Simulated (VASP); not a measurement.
# Zr3AlN4 (I4/mmm) in VASP: single point with PBE

Aim: the single point of Zr3AlN4 with PBE.

Everything below comes from runs of VASP 6.6.1. Logs are shortened: lines on timing, memory, paths and dates and some standing lists are left out, and cuts for length are marked.

### Step 1. The cell of the first run

The structure is tetragonal, space group I4/mmm (No. 139). Conventional cell: a = 4.529 Å, b = 4.529 Å, c = 8.953 Å, α = 90.00°, β = 90.00°, γ = 90.00°. Zr (site symmetry -4m2) has 6 N at 2.24 to 2.28 Å within 3.0 Å. Within 3.0 Å of Zr (site symmetry 4/mmm) lie 6 N at 2.26 to 2.46 Å. Al (site symmetry 4/mmm) has 6 N at 2.02 to 2.26 Å within 2.7 Å. N (site symmetry mmm) has 4 Zr at 2.24 to 2.26 Å and 2 Al at 2.26 Å and 12 N at 3.03 to 3.34 Å within 3.4 Å. Within 2.7 Å of N (site symmetry 4mm) lie 1 Al at 2.02 Å and 5 Zr at 2.28 to 2.46 Å.

### Step 2. Single point, PBE, collinear spin

INCAR reads:

```
PREC = Accurate
ENCUT = 520
EDIFF = 1E-6
ISMEAR = 0
SIGMA = 0.1
LREAL = False
LASPH = True
NELM = 150
ALGO = Normal
ISIF = 2
LWAVE = False
LCHARG = False
ISPIN = 2
MAGMOM = 1 1 1 0 0 0 0 0
LORBIT = 11
LMAXMIX = 4
GGA = PE
NBANDS = 44
```

KPOINTS reads:

```
Automatic mesh
0
Gamma
  6 6 6
```

POSCAR reads:

```
Zr3AlN4
1.0
   -2.2644209059      2.2644209059      4.4766909560
    2.2644209059     -2.2644209059      4.4766909560
    2.2644209059      2.2644209059     -4.4766909560
Zr Al N
3 1 4
Direct
    0.7500000000      0.2500000000      0.5000000000
    0.5000000000      0.5000000000      0.0000000000
    0.2500000000      0.7500000000      0.5000000000
    0.0000000000      0.0000000000      0.0000000000
    0.5000000000      0.0000000000      0.5000000000
    0.2252900728      0.2252900728      0.0000000000
    0.0000000000      0.5000000000      0.5000000000
    0.7747099272      0.7747099272      0.0000000000
```

Potentials or basis: VASP PAW PBE potentials, release 64 (Zr_sv, Al, N).

Started as:

```sh
cat potpaw_PBE.64/Zr_sv/POTCAR potpaw_PBE.64/Al/POTCAR potpaw_PBE.64/N/POTCAR > POTCAR
mpirun -np 1 vasp_std > vasp.out
```

OUTCAR:

```text
PREC = Accurate
   ENCUT = 520
   EDIFF = 1E-6
   ISMEAR = 0
   LREAL = False
   LASPH = True
   NELM = 150
   ISIF = 2
   ISPIN = 2
   LORBIT = 11
   GGA = PE

 ion  position               nearest neighbor table
   1  0.750  0.250  0.500-   5 2.24   7 2.24   6 2.28   8 2.28   8 2.28   6 2.28   2 3.18   2 3.18
                             2 3.18   4 3.18   4 3.18   2 3.18   4 3.18   4 3.18   3 3.20   3 3.20
   2  0.500  0.500  0.000-   5 2.26   7 2.26   5 2.26   7 2.26   6 2.46   8 2.46   1 3.18   3 3.18
                             1 3.18   3 3.18   3 3.18   3 3.18   1 3.18   1 3.18   4 3.20   4 3.20
   3  0.250  0.750  0.500-   5 2.24   7 2.24   6 2.28   8 2.28   8 2.28   6 2.28   2 3.18   2 3.18
                             2 3.18   4 3.18   4 3.18   4 3.18   4 3.18   2 3.18   1 3.20   1 3.20
   4  0.000  0.000  0.000-   6 2.02   8 2.02   7 2.26   5 2.26   7 2.26   5 2.26   1 3.18   3 3.18
                             1 3.18   3 3.18   1 3.18   1 3.18   3 3.18   3 3.18   2 3.20   2 3.20
   5  0.500  0.000  0.500-   1 2.24   3 2.24   2 2.26   4 2.26   2 2.26   4 2.26
   6  0.225  0.225  0.000-   4 2.02   3 2.28   1 2.28   1 2.28   3 2.28   2 2.46
   7  0.000  0.500  0.500-   1 2.24   3 2.24   2 2.26   4 2.26   4 2.26   2 2.26
   8  0.775  0.775  0.000-   4 2.02   3 2.28   1 2.28   1 2.28   3 2.28   2 2.46

  LATTYP: Found a body centered tetragonal cell.
 ALAT       =     4.5288418118
 C/A-ratio  =     1.9769694514

  Lattice vectors:

 A1 = (  -2.2644209059,   2.2644209059,   4.4766909560)
 A2 = (   2.2644209059,  -2.2644209059,   4.4766909560)
 A3 = (   2.2644209059,   2.2644209059,  -4.4766909560)

Analysis of symmetry for initial positions (statically):
=====================================================================
 Subroutine PRICEL returns:
 Original cell was already a primitive cell.

 Routine SETGRP: Setting up the symmetry group for a
 body centered tetragonal supercell.

 Subroutine GETGRP returns: Found 16 space group operations
 (whereof 16 operations were pure point group operations)
 out of a pool of 16 trial point group operations.

The static configuration has the point symmetry D_4h.

Analysis of symmetry for dynamics (positions and initial velocities):
=====================================================================
 Subroutine PRICEL returns:
 Original cell was already a primitive cell.

 Routine SETGRP: Setting up the symmetry group for a
 body centered tetragonal supercell.

 Subroutine GETGRP returns: Found 16 space group operations
 (whereof 16 operations were pure point group operations)
 out of a pool of 16 trial point group operations.

The dynamic configuration has the point symmetry D_4h.

Analysis of structural, dynamic, and magnetic symmetry:
=====================================================================
 Subroutine PRICEL returns:
[... 175 lines left out ...]
 cond. band min:      11.5745924260   @ k =  -0.1667   0.1667   0.0000
 fundamental gap:      0.0084571187
 Fermi energy:        11.5670832938

 spin component 1

 k-point     1 :       0.0000    0.0000    0.0000
  band No.  band energies     occupation
      1     -37.8837      1.00000
      2     -37.7202      1.00000
      3     -37.7074      1.00000
      4     -16.3284      1.00000
      5     -16.2192      1.00000
      6     -16.2192      1.00000
[... 1045 lines left out ...]
     40      15.9870      0.00000
     41      16.0546      0.00000

 [... further k-points ...]

 spin component 2

 k-point     1 :       0.0000    0.0000    0.0000
  band No.  band energies     occupation
      1     -37.8838      1.00000
      2     -37.7202      1.00000
      3     -37.7075      1.00000
      4     -16.3285      1.00000
      5     -16.2192      1.00000
      6     -16.2192      1.00000
[... 1045 lines left out ...]
     40      15.9869      0.00000
     41      16.0545      0.00000

 [... further k-points ...]

 [bands above 41 left out]

------------------------ aborting loop because EDIFF is reached ----------------------------------------

  FORCE on cell =-STRESS in cart. coord.  units (eV):
  Direction    XX          YY          ZZ          XY          YZ          ZX
  --------------------------------------------------------------------------------------
  -------------------------------------------------------------------------------------
  Total       -0.0915599     -0.0915599     -0.1236300      0.0000000      0.0000000     -0.0000000
  in kB       -1.5976603     -1.5976603     -2.1572635      0.0000000      0.0000000     -0.0000000
  external PRESSURE =      -1.7841947 kB  Pullay stress =       0.0000000 kB

 VOLUME and BASIS-vectors are now :
 -----------------------------------------------------------------------------
  energy-cutoff  :      520.00
  volume of cell :       91.82
      direct lattice vectors                 reciprocal lattice vectors
    -2.264420906  2.264420906  4.476690956     0.000000000  0.220807006  0.111689640
     2.264420906 -2.264420906  4.476690956     0.220807006  0.000000000  0.111689640
     2.264420906  2.264420906 -4.476690956     0.220807006  0.220807006  0.000000000

 POSITION                                       TOTAL-FORCE (eV/Angst)
 -----------------------------------------------------------------------------------
      0.00000      2.26442      2.23835        -0.000000     -0.000000     -0.000000
      0.00000      0.00000      4.47669        -0.000000     -0.000000     -0.000000
      2.26442      0.00000      2.23835        -0.000000     -0.000000      0.000000
      0.00000      0.00000      0.00000        -0.000000     -0.000000     -0.000000
      0.00000      2.26442      0.00000        -0.000000     -0.000000     -0.000000
      0.00000      0.00000      2.01711         0.000000      0.000000     -0.014457
      2.26442      0.00000      0.00000        -0.000000     -0.000000     -0.000000
      0.00000      0.00000      6.93627         0.000000      0.000000      0.014457
 -----------------------------------------------------------------------------------
    total drift:                               -0.000000      0.000000     -0.000000

  FREE ENERGIE OF THE ION-ELECTRON SYSTEM (eV)
  ---------------------------------------------------
  free  energy   TOTEN  =       -74.3619909737 eV

  energy  without entropy=      -74.3502833656  energy(sigma->0) =      -74.35613717

 total charge

# of ion       s       p       d       tot
------------------------------------------
    1        2.172   6.044   1.674   9.891
    2        2.158   6.023   1.702   9.883
    3        2.172   6.044   1.674   9.891
    4        0.308   0.317   0.000   0.625
    5        1.240   2.479   0.000   3.719
    6        1.237   2.497   0.000   3.734
    7        1.240   2.479   0.000   3.719
    8        1.237   2.497   0.000   3.734
--------------------------------------------------
tot         11.765  28.380   5.050  45.196

 magnetization (x)

# of ion       s       p       d       tot
------------------------------------------
    1       -0.000  -0.000  -0.000  -0.000
    2       -0.000  -0.000  -0.000  -0.000
    3       -0.000  -0.000  -0.000  -0.000
    4       -0.000  -0.000   0.000  -0.000
    5        0.000   0.000   0.000   0.000
    6        0.000   0.000   0.000   0.000
    7        0.000   0.000   0.000   0.000
    8        0.000   0.000   0.000   0.000
--------------------------------------------------
tot         -0.000   0.000  -0.000  -0.000
```

OSZICAR:

```text
N       E                     dE             d eps       ncg     rms          rms(c)
DAV:   1     0.504990685524E+03    0.50499E+03   -0.30740E+04  5304   0.134E+03
DAV:   2    -0.410239031330E+02   -0.54601E+03   -0.52142E+03  6088   0.390E+02
DAV:   3    -0.833617272499E+02   -0.42338E+02   -0.41863E+02  7932   0.950E+01
DAV:   4    -0.858248086231E+02   -0.24631E+01   -0.24547E+01  7808   0.191E+01
DAV:   5    -0.858941225226E+02   -0.69314E-01   -0.69298E-01  7288   0.304E+00    0.403E+01
DAV:   6    -0.743529365212E+02    0.11541E+02   -0.51741E+01  6416   0.313E+01    0.162E+01
DAV:   7    -0.744234105636E+02   -0.70474E-01   -0.44957E+00  7044   0.842E+00    0.114E+01
DAV:   8    -0.743709344354E+02    0.52476E-01   -0.50336E-01  6404   0.355E+00    0.464E+00
DAV:   9    -0.743636822662E+02    0.72522E-02   -0.51289E-02  7636   0.106E+00    0.102E+00
DAV:  10    -0.743616369845E+02    0.20453E-02   -0.19800E-02  6508   0.632E-01    0.469E-01
DAV:  11    -0.743619142735E+02   -0.27729E-03   -0.30124E-03  6888   0.356E-01    0.191E-01
DAV:  12    -0.743619972947E+02   -0.83021E-04   -0.38522E-04  6304   0.113E-01    0.437E-02
DAV:  13    -0.743619941656E+02    0.31291E-05   -0.30551E-05  6728   0.318E-02    0.294E-02
DAV:  14    -0.743619913013E+02    0.28643E-05   -0.42072E-06  6164   0.117E-02    0.123E-02
DAV:  15    -0.743619909737E+02    0.32762E-06   -0.67219E-07  3268   0.473E-03
   1 F= -.74361991E+02 E0= -.74356137E+02  d E =-.117076E-01  mag=    -0.0000
```

stdout:

```text
POSCAR found type information on POSCAR ZrAlN
 POSCAR found :  3 types and       8 ions
 scaLAPACK will be used
 LDA part: xc-table for (Slater+PW92), standard interpolation
 POSCAR, INCAR and KPOINTS ok, starting setup
 FFT: planning ... GRIDC
 FFT: planning ... GRID_SOFT
 FFT: planning ... GRID
 WAVECAR not read
 entering main loop
```

Wall time 6.1 min (1 thread of AMD EPYC (Zen 3), shared host); peak memory 0.39 GiB.

What came out:

| Property | Result |
| --- | --- |
| Free energy | -74.3620 eV |
| Pressure | -0.2 GPa |
| Largest force | 0.014 eV/Å |
| Net moment | 0.00 μB per cell |
| Valence electrons inside the program's atomic spheres | Zr 9.89, 9.88 (each value once); Al 0.62; N 3.72, 3.73 (each value once) |

Forces on the atoms (eV/Å):
```
Zr   0.000  0.000  0.000
Zr   0.000  0.000  0.000
Zr   0.000  0.000  0.000
Al   0.000  0.000  0.000
N    0.000  0.000  0.000
N    0.000  0.000 -0.014
N    0.000  0.000  0.000
N    0.000  0.000  0.014
```

Levels at points of the mesh, in eV from the Fermi level:
Spin up:
```tsv
k point	band 25	band 26	band 27	band 28	band 29	band 30	band 31	band 32	band 33	band 34
(0.00, 0.00, 0.00)	-3.04	-2.85	-2.50	-2.50	-2.48	-0.28	-0.28	0.83	0.91	1.59
(0.50, 0.00, 0.00)	-4.25	-3.81	-3.77	-3.39	-1.05	0.92	1.48	1.49	1.50	2.07
(0.50, 0.50, 0.00)	-5.43	-4.42	-3.96	-3.49	1.49	1.89	2.05	2.07	2.23	2.76
(0.50, 0.50, 0.50)	-3.29	-3.07	-3.07	-2.76	-2.39	-2.39	-2.21	-0.38	1.34	2.62
```
Spin down:
| k point | band 25 | band 26 | band 27 | band 28 | band 29 | band 30 | band 31 | band 32 | band 33 | band 34 |
| --- | --- | --- | --- | --- | --- | --- | --- | --- | --- | --- |
| (0.00, 0.00, 0.00) | -3.04 | -2.85 | -2.50 | -2.50 | -2.48 | -0.28 | -0.28 | 0.83 | 0.91 | 1.59 |
| (0.50, 0.00, 0.00) | -4.25 | -3.81 | -3.77 | -3.39 | -1.05 | 0.92 | 1.48 | 1.48 | 1.50 | 2.07 |
| (0.50, 0.50, 0.00) | -5.43 | -4.42 | -3.96 | -3.49 | 1.49 | 1.89 | 2.05 | 2.07 | 2.23 | 2.76 |
| (0.50, 0.50, 0.50) | -3.29 | -3.07 | -3.07 | -2.76 | -2.39 | -2.39 | -2.21 | -0.38 | 1.34 | 2.62 |
